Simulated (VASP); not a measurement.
# HoC (F-43m) in VASP: single point with PBEsol

Aim: the single point of HoC with PBEsol.

Everything below comes from runs of VASP 6.6.1. Logs are shortened: lines on timing, memory, paths and dates and some standing lists are left out, and cuts for length are marked.

### 1 The cell of the first run

Symmetry: F-43m, No. 216, cubic system. The conventional cell has a = 5.278 Å, b = 5.278 Å, c = 5.278 Å, α = 90.00°, β = 90.00°, γ = 90.00°. Within 3.0 Å of Ho (site symmetry -43m) lie 4 C at 2.29 Å. C (site symmetry -43m) has 4 Ho at 2.29 Å within 3.0 Å.

### 2 Single point, PBEsol, collinear spin, ferromagnetic start

Contents of INCAR:

```
SYSTEM = HoC
  PREC = Accurate
  ENCUT = 520
  EDIFF = 1E-6
  ISMEAR = 0
  SIGMA = 0.05
  LREAL = .False.
  LASPH = .True.
  NELM = 150
  ALGO = Normal
  ISIF = 2
  LWAVE = .False.
  LCHARG = .False.
  ISPIN = 2
  MAGMOM = 4.23 0
  LORBIT = 11
  LMAXMIX = 6
  GGA = PS
  NBANDS = 24
```

Contents of KPOINTS:

```
regular mesh
0
Gamma
  10 10 10
  0 0 0
```

Contents of POSCAR:

```
HoC
1.0
    0.0000000000      2.6390082925      2.6390082925
    2.6390082925      0.0000000000      2.6390082925
    2.6390082925      2.6390082925      0.0000000000
Ho C
1 1
Direct
    0.0000000000      0.0000000000      0.0000000000
    0.2500000000      0.2500000000      0.2500000000
```

Potentials or basis: VASP PAW PBE potentials, release 64 (Ho, C).

Command:

```console
$ cat potpaw_PBE.64/Ho/POTCAR potpaw_PBE.64/C/POTCAR > POTCAR
$ mpirun -np 1 vasp_std > vasp.out
```

OUTCAR:

```text
SYSTEM = HoC
   PREC = Accurate
   ENCUT = 520
   EDIFF = 1E-6
   ISMEAR = 0
   LREAL = .False.
   LASPH = .True.
   NELM = 150
   ISIF = 2
   ISPIN = 2
   LORBIT = 11
   GGA = PS

 ion  position               nearest neighbor table
   1  0.000  0.000  0.000-   2 2.29   2 2.29   2 2.29   2 2.29
   2  0.250  0.250  0.250-   1 2.29   1 2.29   1 2.29   1 2.29

  LATTYP: Found a face centered cubic cell.
 ALAT       =     5.2780165850

  Lattice vectors:

 A1 = (   0.0000000000,   2.6390082925,   2.6390082925)
 A2 = (   2.6390082925,   0.0000000000,   2.6390082925)
 A3 = (   2.6390082925,   2.6390082925,   0.0000000000)

Analysis of symmetry for initial positions (statically):
=====================================================================
 Subroutine PRICEL returns:
 Original cell was already a primitive cell.

 Routine SETGRP: Setting up the symmetry group for a
 face centered cubic supercell.

 Subroutine GETGRP returns: Found 24 space group operations
 (whereof 24 operations were pure point group operations)
 out of a pool of 48 trial point group operations.

The static configuration has the point symmetry T_d .

Analysis of symmetry for dynamics (positions and initial velocities):
=====================================================================
 Subroutine PRICEL returns:
 Original cell was already a primitive cell.

 Routine SETGRP: Setting up the symmetry group for a
 face centered cubic supercell.

 Subroutine GETGRP returns: Found 24 space group operations
 (whereof 24 operations were pure point group operations)
 out of a pool of 48 trial point group operations.

The dynamic configuration has the point symmetry T_d .

Analysis of structural, dynamic, and magnetic symmetry:
=====================================================================
 Subroutine PRICEL returns:
 Original cell was already a primitive cell.

 Routine SETGRP: Setting up the symmetry group for a
 face centered cubic supercell.

 Subroutine GETGRP returns: Found 24 space group operations
 (whereof 24 operations were pure point group operations)
 out of a pool of 48 trial point group operations.

The overall configuration has the point symmetry T_d .

 Subroutine INISYM returns: Found 24 space group operations
 (whereof 24 operations are pure point group operations),
[... 115 lines left out ...]
     AMIX     =   0.40;   BMIX     =  1.00
     AMIX_MAG =   1.60;   BMIX_MAG =  1.00
  volume/ion in A,a.u.               =      18.38       124.03
  Fermi-wavevector in a.u.,A,eV,Ry     =   1.439696  2.720631 28.201123  2.072724
  Thomas-Fermi vector in A             =   2.558523
   LORBIT       =     11    0 simple, 1 ext, 2 COOP (PROOUT), +10 PAW based schemes
   GGA     = PS    functional components
   LHFCALC =     F    Hartree Fock is set to
   AEXX    =    0.0000 exact exchange contribution
   IVDW    =     0    specifies the selected vdW correction
   LEPSILON=     F    determine dielectric tensor
   LRPA    =     F    only Hartree local field effects (RPA)
 spin polarized calculation
 Gauss-broadening in eV      SIGMA  =   0.05
  energy-cutoff  :      520.00
  volume of cell :       36.76
 maximum number of plane-waves:       999
   NGX = 13   NGY = 13   NGZ = 13

 number of electron      25.0000012 magnetization       3.9842288

 Free energy of the ion-electron system (eV)
  ---------------------------------------------------
  ext. energy  EPLUGINS =         0.00000000
  ---------------------------------------------------
  free energy    TOTEN  =       -15.07683908 eV

  energy without entropy =      -15.05998716  energy(sigma->0) =      -15.06841312

 E-fermi :   1.7427     XC(G=0): -10.7458

 val. band max:        1.7401264681   @ k =   0.5000   0.4000   0.0000
 cond. band min:       1.7441888970   @ k =   0.4000   0.3000   0.0000
 fundamental gap:      0.0040624289
 Fermi energy:         1.7426998619

 spin component 1

 k-point     1 :       0.0000    0.0000    0.0000
  band No.  band energies     occupation
      1     -45.6405      1.00000
      2     -20.2775      1.00000
      3     -20.2775      1.00000
      4     -20.2775      1.00000
      5      -7.7352      1.00000
      6      -1.4937      1.00000
[... 637 lines left out ...]
     23      16.2531      0.00000
     24      17.0473      0.00000

 [... further k-points ...]

 spin component 2

 k-point     1 :       0.0000    0.0000    0.0000
  band No.  band energies     occupation
      1     -43.9557      1.00000
      2     -19.0684      1.00000
      3     -19.0684      1.00000
      4     -19.0684      1.00000
      5      -7.5972      1.00000
      6       0.3364      1.00000
[... 637 lines left out ...]
     23      16.5188      0.00000
     24      17.3987      0.00000

 [... further k-points ...]

------------------------ aborting loop because EDIFF is reached ----------------------------------------

  FORCE on cell =-STRESS in cart. coord.  units (eV):
  Direction    XX          YY          ZZ          XY          YZ          ZX
  --------------------------------------------------------------------------------------
  -------------------------------------------------------------------------------------
  Total        0.0350767      0.0350767      0.0350767      0.0000000      0.0000000      0.0000000
  in kB        1.5288911      1.5288911      1.5288911      0.0000000      0.0000000      0.0000000
  external PRESSURE =       1.5288911 kB  Pullay stress =       0.0000000 kB

 VOLUME and BASIS-vectors are now :
 -----------------------------------------------------------------------------
  energy-cutoff  :      520.00
  volume of cell :       36.76
      direct lattice vectors                 reciprocal lattice vectors
     0.000000000  2.639008292  2.639008292    -0.189465111  0.189465111  0.189465111
     2.639008292  0.000000000  2.639008292     0.189465111 -0.189465111  0.189465111
     2.639008292  2.639008292  0.000000000     0.189465111  0.189465111 -0.189465111

 POSITION                                       TOTAL-FORCE (eV/Angst)
 -----------------------------------------------------------------------------------
      0.00000      0.00000      0.00000         0.000000      0.000000      0.000000
      1.31950      1.31950      1.31950        -0.000000     -0.000000     -0.000000
 -----------------------------------------------------------------------------------
    total drift:                               -0.000000     -0.000000     -0.000000

  FREE ENERGIE OF THE ION-ELECTRON SYSTEM (eV)
  ---------------------------------------------------
  free  energy   TOTEN  =       -15.0768390773 eV

  energy  without entropy=      -15.0599871635  energy(sigma->0) =      -15.06841312

 total charge

# of ion       s       p       d       f       tot
--------------------------------------------------
    1        2.105   5.742   0.685  10.043  18.575
    2        0.931   1.380   0.000   0.000   2.311
--------------------------------------------------
tot          3.036   7.122   0.685  10.043  20.886

 magnetization (x)

# of ion       s       p       d       f       tot
--------------------------------------------------
    1        0.008  -0.029   0.073   3.796   3.848
    2       -0.003   0.019   0.000   0.000   0.015
--------------------------------------------------
tot          0.005  -0.010   0.073   3.796   3.864
```

OSZICAR:

```text
N       E                     dE             d eps       ncg     rms          rms(c)
DAV:   1     0.128904397100E+03    0.12890E+03   -0.88271E+03  6528   0.542E+03
DAV:   2    -0.363712491444E+01   -0.13254E+03   -0.11796E+03  6336   0.507E+02
DAV:   3    -0.187892847813E+02   -0.15152E+02   -0.14755E+02  5856   0.992E+01
[... 25 lines left out ...]
DAV:  29    -0.150768667830E+02   -0.80313E-04   -0.36595E-04  8752   0.526E-01    0.496E-01
DAV:  30    -0.150768003764E+02    0.66407E-04   -0.11040E-04  7960   0.260E-01    0.413E-01
DAV:  31    -0.150768267846E+02   -0.26408E-04   -0.25575E-05  7768   0.133E-01    0.244E-01
DAV:  32    -0.150768510069E+02   -0.24222E-04   -0.16805E-05  7152   0.141E-01    0.388E-01
DAV:  33    -0.150768393022E+02    0.11705E-04   -0.32188E-06  3448   0.847E-02    0.251E-01
DAV:  34    -0.150768390773E+02    0.22493E-06   -0.10909E-06  2944   0.359E-02
   1 F= -.15076839E+02 E0= -.15068413E+02  d E =-.168519E-01  mag=     3.9847
```

Wall time 5.2 min (1 thread of Oxide Virtual Turin-like, shared host); peak memory 0.19 GiB.

Results:

```yaml
Free_energy: -15.0768 eV
Pressure: 0.2 GPa
Net_moment: 3.98 μB per cell
Site_moments: Ho +3.85; C +0.01 μB
Valence_electrons_inside_the_program's_atomic_spheres: Ho 18.57; C 2.31
```

Caveat: the magnetic or orbital state may not be the lowest; the PAW data sets were made with another functional, which shifts forces and pressure a little; spin-orbit coupling is left out, which moves the levels of the heavy elements; without U or exact exchange the f levels are misplaced, which can close gaps and shift moments and volumes.
